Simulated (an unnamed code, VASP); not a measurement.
**One calculation of TaOF, two programs**

File INCAR:

```
ALGO = Normal
EDIFF = 1E-6
ENCUT = 520
GGA = PE
ISIF = 2
ISMEAR = 0
LASPH = T
LCHARG = F
LREAL = F
LWAVE = F
NBANDS = 33
NELM = 100
PREC = Accurate
SIGMA = 0.1
```

The input KPOINTS:

```
k-points
0
Gamma
  6 6 4
```

File POSCAR:

```
TaOF
1.0
    3.2925052100      0.0000000000      0.0000000000
    0.0000000000      3.2925052100      0.0000000000
    0.0000000000      0.0000000000      5.6900767300
Ta O F
2 2 2
Direct
    0.0000000000      0.5000000000      0.7500000000
    0.5000000000      0.0000000000      0.2500000000
    0.0000000000      0.0000000000      0.0000000000
    0.5000000000      0.5000000000      0.0000000000
    0.0000000000      0.5000000000      0.3569999900
    0.5000000000      0.0000000000      0.6430000100
```

Input for the unnamed code:

```yaml
crystal:
  lattice:
    - [3.29250521, 0.0, 0.0]
    - [0.0, 3.29250521, 0.0]
    - [0.0, 0.0, 5.69007673]
  atoms:
    - { symbol: Ta, position: [0.0, 0.5, 0.75] }
    - { symbol: Ta, position: [0.5, 0.0, 0.25] }
    - { symbol: O, position: [0.0, 0.0, 0.0] }
    - { symbol: O, position: [0.5, 0.5, 0.0] }
    - { symbol: F, position: [0.0, 0.5, 0.35699999] }
    - { symbol: F, position: [0.5, 0.0, 0.64300001] }
basis:
  ecutwfc: 420
kpoints:
  mp_grid: { grid: [6, 6, 4] }
hamiltonian:
  xc: pbe
scf:
  occupations: { method: gaussian, width: 0.1 }
  lower_state_search: "off"
output:
  forces: true
  stress: true
  eigenvalues: true
```

Change from the starting cell: species swapped into the NiAsRh type (P4/nmm, No. 129).

Alike in both runs: task single point; functional PBE; k mesh 6 × 6 × 4; occupations gaussian, width 0.1 eV; no spin polarisation.

|  | VASP | unnamed code |
| --- | --- | --- |
| version | VASP 6.6.1 | unnamed code |
| potentials or method | VASP PAW PBE potentials, release 64 (Ta_pv, O, F) | scalar-relativistic, plane waves, PAW |
| plane-wave cutoff (eV) | 520 | 420 |
| valence electrons in the cell | 48 | 52 |

```tsv
	VASP	unnamed code	unnamed code less VASP
gap on the k mesh at the Fermi level (eV)	none	none	-
pressure (GPa)	14.2	13.9	-0.32
traceless stress, the component that is largest in VASP (GPa)	-21.96	-22.27	-0.314
rms of the force components (eV/Å)	1.222	1.225	+0.0022
```

Atom by atom the forces differ by 0.004 eV/Å (rms over components). A gap of «none» marks a metal or a gap that the smearing closes. VASP's potentials hold 48 valence electrons a cell and the unnamed code's 52, so a difference there can come from the potentials and not from the codes.

Neither program's run includes spin-orbit coupling.

How long it took:

- unnamed code: 1.9 s of wall time on 1 thread of an Intel Xeon 6975P-C (Granite Rapids), started by `dft run input.yaml --threads 1 --pin off --max-ram 2560MiB --backend cpu --events-out ev --progress --plain --runs-dir out`.

Each run was timed once on a shared host, so it is rough. A time includes anything else that the run computed. The unnamed code was a development build. These times show the scale of the cost.
